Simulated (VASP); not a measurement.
# Zr (P6/mmm) in VASP: single point with PBE

Aim: the single point of Zr with PBE.

Everything below comes from runs of VASP 6.6.1. Logs are shortened: lines on timing, memory, paths and dates and some standing lists are left out, and cuts for length are marked.

## 1. The cell of the first run

It takes space group P6/mmm (No. 191, hexagonal). Conventional cell: a = 5.193 Å, b = 5.193 Å, c = 3.235 Å, α = 90.00°, β = 90.00°, γ = 120.00°. Within 3.9 Å of Zr (site symmetry -6m2) lie 11 Zr at 3.00 to 3.41 Å. Within 4.3 Å of Zr (site symmetry 6/mmm) lie 14 Zr at 3.24 to 3.41 Å.

This isn't the form of Zr at room conditions, which is hcp.

## 2. Single point, PBE (25.19 Å³/atom)

Input file INCAR:

```
PREC = Accurate ; ENCUT = 500
EDIFF = 1E-6 ; ISMEAR = 0
SIGMA = 0.1 ; LREAL = F
LASPH = T ; NELM = 120
ALGO = Normal ; ISIF = 2
LWAVE = F ; LCHARG = F
GGA = PE ; NBANDS = 25
GGA_COMPAT = F
```

Input file KPOINTS:

```
regular mesh
0
Gamma
  15 15 18
```

Input file POSCAR:

```
Zr
1.0
    5.1933652328      0.0000000000      0.0000000000
   -2.5966826164      4.4975862228      0.0000000000
    0.0000000000      0.0000000000      3.2351558332
Zr
3
Direct
    0.6666666667      0.3333333333      0.5000000000
    0.3333333333      0.6666666667      0.5000000000
    0.0000000000      0.0000000000      0.0000000000
```

Potentials or basis: VASP PAW PBE potentials, release 64 (Zr_sv).

The run is started by

```bash
cat potpaw_PBE.64/Zr_sv/POTCAR > POTCAR
mpirun -np 1 vasp_std > vasp.out
```

OUTCAR:

```text
PREC = Accurate
   ENCUT = 500
   EDIFF = 1E-6
   ISMEAR = 0
   LREAL = F
   LASPH = T
   NELM = 120
   ISIF = 2
   GGA = PE

 ion  position               nearest neighbor table
   1  0.667  0.333  0.500-   2 3.00   2 3.00   2 3.00   3 3.41   3 3.41   3 3.41   3 3.41   3 3.41
                             3 3.41
   2  0.333  0.667  0.500-   1 3.00   1 3.00   1 3.00   3 3.41   3 3.41   3 3.41   3 3.41   3 3.41
                             3 3.41
   3  0.000  0.000  0.000-   1 3.41   2 3.41   1 3.41   2 3.41   1 3.41   1 3.41   2 3.41   2 3.41
                             1 3.41   1 3.41   2 3.41   2 3.41

  LATTYP: Found a hexagonal cell.
 ALAT       =     5.1933652328
 C/A-ratio  =     0.6229401724

  Lattice vectors:

 A1 = (   5.1933652328,   0.0000000000,   0.0000000000)
 A2 = (  -2.5966826164,   4.4975862228,   0.0000000000)
 A3 = (   0.0000000000,   0.0000000000,   3.2351558332)

Analysis of symmetry for initial positions (statically):
=====================================================================
 Subroutine PRICEL returns:
 Original cell was already a primitive cell.

 Routine SETGRP: Setting up the symmetry group for a
 hexagonal supercell.

 Subroutine GETGRP returns: Found 24 space group operations
 (whereof 24 operations were pure point group operations)
 out of a pool of 24 trial point group operations.

The static configuration has the point symmetry D_6h.

Analysis of symmetry for dynamics (positions and initial velocities):
=====================================================================
 Subroutine PRICEL returns:
 Original cell was already a primitive cell.

 Routine SETGRP: Setting up the symmetry group for a
 hexagonal supercell.

 Subroutine GETGRP returns: Found 24 space group operations
 (whereof 24 operations were pure point group operations)
 out of a pool of 24 trial point group operations.

The dynamic configuration has the point symmetry D_6h.

 Subroutine INISYM returns: Found 24 space group operations
 (whereof 24 operations are pure point group operations),
 and found     1 'primitive' translations

----------------------------------------------------------------------------------------

                                     Primitive cell

  volume of cell :      75.5655

  direct lattice vectors                    reciprocal lattice vectors
     5.193365233  0.000000000  0.000000000     0.192553374  0.111170743  0.000000000
    -2.596682616  4.497586223  0.000000000     0.000000000  0.222341485  0.000000000
     0.000000000  0.000000000  3.235155833     0.000000000  0.000000000  0.309104121

  length of vectors
     5.193365233  5.193365233  3.235155833     0.222341485  0.222341485  0.309104121

  position of ions in fractional coordinates (direct lattice)
     0.666666667  0.333333333  0.500000000
     0.333333333  0.666666667  0.500000000
     0.000000000  0.000000000  0.000000000

  ion indices of the primitive-cell ions
   primitive index   ion index
                 1           1
                 2           2
                 3           3

----------------------------------------------------------------------------------------

 KPOINTS: regular mesh

Automatic generation of k-mesh.
 Grid dimensions read from file:
 generate k-points for:   15   15   18

 Generating k-lattice:

  Cartesian coordinates                     Fractional coordinates (reciprocal lattice)
     0.012836892  0.007411383  0.000000000     0.066666667  0.000000000  0.000000000
     0.000000000  0.014822766  0.000000000     0.000000000  0.066666667  0.000000000
     0.000000000  0.000000000  0.017172451     0.000000000  0.000000000  0.055555556

  Length of vectors
     0.014822766  0.014822766  0.017172451

  Shift w.r.t. Gamma in fractional coordinates (k-lattice)
     0.000000000  0.000000000  0.000000000

 Subroutine IBZKPT returns following result:
 ===========================================

 Found    270 irreducible k-points:

 Following reciprocal coordinates:
            Coordinates               Weight
  0.000000  0.000000  0.000000      1.000000
  0.066667  0.000000  0.000000      6.000000
  0.133333  0.000000  0.000000      6.000000
  0.200000  0.000000  0.000000      6.000000
  0.266667  0.000000  0.000000      6.000000
  0.333333  0.000000  0.000000      6.000000
[... 16 lines left out ...]
  0.333333  0.200000  0.000000     12.000000
  0.400000  0.200000  0.000000      6.000000
 [... further k-points ...]
   k-points           NKPTS =    270   k-points in BZ     NKDIM =    270   number of bands    NBANDS=     25
   number of dos      NEDOS =    301   number of ions     NIONS =      3
   total plane-waves  NPLWV =  38400
   dimension x,y,z NGX =    40 NGY =   40 NGZ =   24
   dimension x,y,z NGXF=    80 NGYF=   80 NGZF=   48
   ions per type =               3
   NGX,Y,Z   is equivalent  to a cutoff of  12.80, 12.80, 12.33 a.u.
   NGXF,Y,Z  is equivalent  to a cutoff of  25.61, 25.61, 24.67 a.u.
 SYSTEM =  unknown system
   PREC   = accura    normal or accurate (medium, high low for compatibility)
   ISTART =      0    job   : 0-new  1-cont  2-samecut
   ICHARG =      2    charge: 1-file 2-atom 10-const
   ISPIN  =      1    spin polarized calculation?
   LNONCOLLINEAR =      F non collinear calculations
   LSORBIT =      F    spin-orbit coupling
   LASPH  =      T    aspherical Exc in radial PAW
   ENCUT  =  500.0 eV  36.75 Ry    6.06 a.u.   9.47  9.47  5.90*2*pi/ulx,y,z
   NELM   =    120;   NELMIN=  2; NELMDL= -5     # of ELM steps
   EDIFF  = 0.1E-05   stopping-criterion for ELM
   LREAL  =      F    real-space projection
   EDIFFG = 0.1E-04   stopping-criterion for IOM
   NSW    =      0    number of steps for IOM
   IBRION =     -1    ionic relax: 0-MD 1-quasi-New 2-CG
   NFREE  =      0    steps in history (QN), initial steepest desc. (CG)
   ISIF   =      2    stress and relaxation
   ISYM   =      2    0-nonsym 1-usesym 2-fastsym
   POTIM  = 0.5000    time-step for ionic-motion
   TEBEG  =    0.0;   TEEND  =   0.0 temperature during run
   PSTRESS=    0.0 pullay stress
   NELECT =      36.0000    total number of electrons
   NUPDOWN=      -1.0000    fix difference up-down
   EMIN   =  10.00;   EMAX   =-10.00  energy-range for DOS
   EFERMI =   0.00;   METHOD = LEGACY
   ISMEAR =     0;   SIGMA  =   0.10  broadening in eV -4-tet -1-fermi 0-gaus
   EFERMI_NEDOS =   21; number of points for ismear=-14 and -15
   IALGO  =     38    algorithm
   IMIX   =      4    mixing-type and parameters
     AMIX     =   0.40;   BMIX     =  1.00
     AMIX_MAG =   1.60;   BMIX_MAG =  1.00
  volume/ion in A,a.u.               =      25.19       169.98
  Fermi-wavevector in a.u.,A,eV,Ry     =   1.278599  2.416202 22.243026  1.634816
  Thomas-Fermi vector in A             =   2.411133
   LORBIT       =      0    0 simple, 1 ext, 2 COOP (PROOUT), +10 PAW based schemes
   GGA     = PE    functional components
   LHFCALC =     F    Hartree Fock is set to
   AEXX    =    0.0000 exact exchange contribution
   IVDW    =     0    specifies the selected vdW correction
   LEPSILON=     F    determine dielectric tensor
   LRPA    =     F    only Hartree local field effects (RPA)
 non-spin polarized calculation
 Gauss-broadening in eV      SIGMA  =   0.10
  energy-cutoff  :      500.00
  volume of cell :       75.57
 maximum number of plane-waves:      1956
 NGX is ok and might be reduce to    40

 number of electron      36.0000000 magnetization

 Free energy of the ion-electron system (eV)
  ---------------------------------------------------
  ext. energy  EPLUGINS =         0.00000000
  ---------------------------------------------------
  free energy    TOTEN  =       -25.42558725 eV

  energy without entropy =      -25.41100197  energy(sigma->0) =      -25.41829461

 E-fermi :   8.0235     XC(G=0): -10.7286

 val. band max:        8.0185067347   @ k =   0.2667   0.2667   0.0556
 cond. band min:       8.0252213595   @ k =   0.4667   0.0000   0.2222
 fundamental gap:      0.0067146248
 Fermi energy:         8.0235185115

 k-point     1 :       0.0000    0.0000    0.0000
  band No.  band energies     occupation
      1     -41.0856      2.00000
      2     -40.7667      2.00000
      3     -40.6240      2.00000
      4     -19.1537      2.00000
      5     -19.1537      2.00000
      6     -19.0439      2.00000
[... 17 lines left out ...]
     24      10.1055      0.00000
     25      10.1885      0.00000

 k-point     2 :       0.0667    0.0000    0.0000
  band No.  band energies     occupation
      1     -41.0854      2.00000
      2     -40.7656      2.00000
      3     -40.6255      2.00000
      4     -19.1701      2.00000
      5     -19.1673      2.00000
      6     -19.0271      2.00000
[... 17 lines left out ...]
     24       9.9215      0.00000
     25      10.4214      0.00000

 k-point     3 :       0.1333    0.0000    0.0000
  band No.  band energies     occupation
      1     -41.0846      2.00000
      2     -40.7622      2.00000
      3     -40.6298      2.00000
      4     -19.2033      2.00000
      5     -19.1879      2.00000
      6     -18.9931      2.00000
[... 17 lines left out ...]
     24       9.7703      0.00000
     25      10.6845      0.00000

 k-point     4 :       0.2000    0.0000    0.0000
  band No.  band energies     occupation
      1     -41.0835      2.00000
      2     -40.7566      2.00000
      3     -40.6367      2.00000
      4     -19.2383      2.00000
      5     -19.1984      2.00000
      6     -18.9569      2.00000
[... 17 lines left out ...]
     24       9.9105      0.00000
     25      11.0780      0.00000
[... 477 lines left out ...]
 k-point    22 :       0.2667    0.2000    0.0000
  band No.  band energies     occupation
      1     -41.0801      2.00000
      2     -40.7283      2.00000
      3     -40.6692      2.00000
      4     -19.2481      2.00000
      5     -19.2052      2.00000
      6     -18.9858      2.00000
[... 17 lines left out ...]
     24      10.6832      0.00000
     25      10.8068      0.00000

 k-point    23 :       0.3333    0.2000    0.0000
  band No.  band energies     occupation
      1     -41.0796      2.00000
      2     -40.7193      2.00000
      3     -40.6789      2.00000
      4     -19.2564      2.00000
      5     -19.1683      2.00000
      6     -19.0245      2.00000
[... 17 lines left out ...]
     24      10.3325      0.00000
     25      11.0955      0.00000

 k-point    24 :       0.4000    0.2000    0.0000
  band No.  band energies     occupation
      1     -41.0794      2.00000
      2     -40.7147      2.00000
      3     -40.6837      2.00000
      4     -19.2593      2.00000
      5     -19.1454      2.00000
      6     -19.0486      2.00000
[... 17 lines left out ...]
     24      10.0590      0.00000
     25      11.2803      0.00000

 [... further k-points ...]
[... 5 lines left out ...]
  --------------------------------------------------------------------------------------
  -------------------------------------------------------------------------------------
  Total       -3.3263072     -3.3263072     -3.2891294      0.0000000     -0.0000000     -0.0000000
  in kB      -70.5260187    -70.5260187    -69.7377561      0.0000000     -0.0000000     -0.0000000
  external PRESSURE =     -70.2632645 kB  Pullay stress =       0.0000000 kB

 VOLUME and BASIS-vectors are now :
 -----------------------------------------------------------------------------
  energy-cutoff  :      500.00
  volume of cell :       75.57
      direct lattice vectors                 reciprocal lattice vectors
     5.193365233  0.000000000  0.000000000     0.192553374  0.111170743  0.000000000
    -2.596682616  4.497586223  0.000000000     0.000000000  0.222341485  0.000000000
     0.000000000  0.000000000  3.235155833     0.000000000  0.000000000  0.309104121

 POSITION                                       TOTAL-FORCE (eV/Angst)
 -----------------------------------------------------------------------------------
      2.59668      1.49920      1.61758         0.000000     -0.000000     -0.000000
     -0.00000      2.99839      1.61758        -0.000000      0.000000      0.000000
      0.00000      0.00000      0.00000         0.000000      0.000000      0.000000
 -----------------------------------------------------------------------------------
    total drift:                                0.000000      0.000000      0.000000

  FREE ENERGIE OF THE ION-ELECTRON SYSTEM (eV)
  ---------------------------------------------------
  free  energy   TOTEN  =       -25.4255872522 eV

  energy  without entropy=      -25.4110019660  energy(sigma->0) =      -25.41829461
```

Run time: 8.8 min. Hardware: 1 thread of Oxide Virtual Turin-like, shared host; peak memory 0.42 GiB.

What came out:

```yaml
Free_energy: -25.4256 eV
Pressure: -7.0 GPa
Band_gap_on_the_k_mesh: zero (bands 18 and 19 overlap by 0.52 eV)
```

Caveat: the cell stands under tension.
